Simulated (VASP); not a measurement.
Set up this calculation in VASP 6.6.1, as the native input.

```
Task                   : single point
Functional             : PBEsol
Potentials or basis    : VASP PAW PBE potentials, release 64 (Sr_sv)
Cutoff                 : 500 eV
k mesh                 : 12 × 12 × 12
Occupations            : gaussian, width 0.1 eV
Spin                   : no spin polarisation
Dipole correction      : no
Further INCAR settings : ALGO = Normal; EDIFF = 1e-06; NBANDS = 11
```

The structure of Sr lies in POSCAR:

```
Sr
1.0
    0.0000000000      2.9584257667      2.9584257667
    2.9584257667      0.0000000000      2.9584257667
    2.9584257667      2.9584257667      0.0000000000
Sr
1
Direct
    0.0000000000      0.0000000000      0.0000000000
```

One way to write it, as run:

INCAR

```
SYSTEM = Sr
ALGO = Normal
EDIFF = 1E-6
ENCUT = 500
GGA = PS
GGA_COMPAT = .FALSE.
ISIF = 2
ISMEAR = 0
LASPH = .TRUE.
LCHARG = .FALSE.
LREAL = .FALSE.
LWAVE = .FALSE.
NBANDS = 11
NELM = 120
PREC = Accurate
SIGMA = 0.1
```

KPOINTS

```
k-points
0
G
  12 12 12
  0 0 0
```

Potentials or basis: VASP PAW PBE potentials, release 64 (Sr_sv).

The run is started by

```bash
$ cat potpaw_PBE.64/Sr_sv/POTCAR > POTCAR
$ mpirun -np 1 vasp_std > vasp.out
```

Results of the run:

```yaml
Pressure: 0.0 GPa
Band_gap_on_the_k_mesh: zero (filled and empty bands overlap)
```

Caveat: the PAW data sets were made with another functional, which shifts forces and pressure a little.

Wall time 25 s on 1 thread of Intel Xeon 8481C, with other jobs on the host, peak memory 0.19 GiB.
